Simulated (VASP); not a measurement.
InSb: single point with PBE+D3(BJ)

The system is InSb, a slab with vacuum.

```
In Sb
1.0
     4.64532    0.00000    0.00000
    -2.32266    4.02297    0.00000
     0.00000    0.00000   19.04912
In Sb
2 2
Direct
  0.33333 0.66667 0.27689
  0.00000 0.00000 0.54329
  0.66667 0.33333 0.23623
  0.33333 0.66667 0.50262
```

```yaml
Program: VASP 6.6.1
Task: single point
Functional: PBE
Dispersion: D3(BJ)
Potentials_or_basis: VASP PAW PBE potentials, release 64 (In_d, Sb)
Cutoff: 400 eV
k_mesh: 6 × 6 × 1
Occupations: gaussian, width 0.05 eV
Spin: no spin polarisation
Dipole_correction: yes
Further_INCAR_settings: ALGO = Normal; EDIFF = 1e-06; NBANDS = 26; NELMDL = -8
```

The largest force is 0.229 eV/Å and the band gap on the k mesh is 0.07 eV, direct. The dispersion energy per atom is -0.180 eV.

Forces on the atoms (eV/Å):
```
In   0.000  0.000  0.229
In   0.000  0.000 -0.054
Sb   0.000  0.000 -0.008
Sb   0.000  0.000 -0.167
```

Levels at points of the mesh, in eV from the valence-band top:
```csv
k point,band 15,band 16,band 17,band 18,band 19,band 20,band 21,band 22
"(0.00, 0.00, 0.00)",-0.70,-0.70,0.00,0.00,0.07,0.74,2.03,3.42
"(0.50, 0.00, 0.00)",-1.86,-1.33,-1.16,-0.53,0.59,1.36,1.62,2.38
```

Wall time 70 s on 1 thread of Intel(R) Xeon(R) Platinum 8559C (Emerald Rapids), with other jobs on the host, peak memory 0.34 GiB.

Caveat: spin-orbit coupling is left out, which moves the levels of the heavy elements.
